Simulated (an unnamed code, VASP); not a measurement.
Two plane-wave programs on HgF

INCAR

```
SYSTEM = HgF
PREC = Accurate
ENCUT = 520
EDIFF = 1E-7
ISMEAR = 0
SIGMA = 0.01
LREAL = .FALSE.
LASPH = .TRUE.
NELM = 80
ALGO = Normal
ISIF = 2
LWAVE = .FALSE.
LCHARG = .TRUE.
GGA = PE
LELF = .TRUE.
LVHAR = .TRUE.
NBANDS = 27
```

The input KPOINTS:

```
Automatic mesh
0
G
  1 1 1
  0 0 0
```

Contents of POSCAR:

```
HgF
1.0
   11.7700000000      0.0000000000      0.0000000000
    0.0000000000      9.0000000000      0.0000000000
    0.0000000000      0.0000000000     12.5600000000
Hg F
2 2
Direct
    0.4999396800      0.5000000000      0.6417953800
    0.4999396800      0.5000000000      0.3582802500
    0.6175514000      0.5000000000      0.5000374200
    0.3823279500      0.5000000000      0.5000374200
```

Input for the unnamed code:

```yaml
crystal:
  lattice:
    - [11.77, 0.0, 0.0]
    - [0.0, 9.0, 0.0]
    - [0.0, 0.0, 12.56]
  atoms:
    - { symbol: Hg, position: [0.49993968, 0.5, 0.64179538] }
    - { symbol: Hg, position: [0.49993968, 0.5, 0.35828025] }
    - { symbol: F, position: [0.6175514, 0.5, 0.50003742] }
    - { symbol: F, position: [0.38232795, 0.5, 0.50003742] }
basis:
  ecutwfc: 420
  ecutrho_ratio: 4
kpoints:
  mp_grid: { grid: [1, 1, 1] }
hamiltonian:
  xc: pbe
scf:
  occupations: { method: gaussian, width: 0.01 }
output:
  forces: true
  eigenvalues: true
  populations: true
```

Alike in both runs: task single point; functional PBE; k mesh 1 × 1 × 1; occupations gaussian, width 0.01 eV; no spin polarisation.

|  | VASP | unnamed code |
| --- | --- | --- |
| version | VASP 6.6.1 | unnamed code |
| potentials or method | VASP PAW PBE potentials, release 64 (Hg, F) | scalar-relativistic, plane waves, PAW |
| plane-wave cutoff (eV) | 520 | 420 |
| valence electrons in the cell | 38 | 54 |

The unnamed code gave:

```
gap on the k mesh at the Fermi level (eV) : 0.70
rms of the force components (eV/Å)        : 0.101
```

Q: Estimate VASP's values.

A: gap on the k mesh at the Fermi level (eV): 0.71; rms of the force components (eV/Å): 0.163.

Atom by atom the forces differ by 0.065 eV/Å (rms over components). VASP's potentials hold 38 valence electrons a cell and the unnamed code's 54, so a difference there can come from the potentials and not from the codes. The unnamed code's warnings: structure snapped to symmetry.

Neither program's run includes spin-orbit coupling.

How long it took:

- unnamed code: 2.8 s of wall time on 2 threads of an Arm Neoverse V2, started by `dft run input.yaml --threads 2 --pin off --max-ram 5120MiB --backend cpu --events-out ev --progress --plain --runs-dir out`.

Each time is that of a single run on a shared host, so it is rough. A run may also have computed things that aren't shown. The unnamed code was a development build.
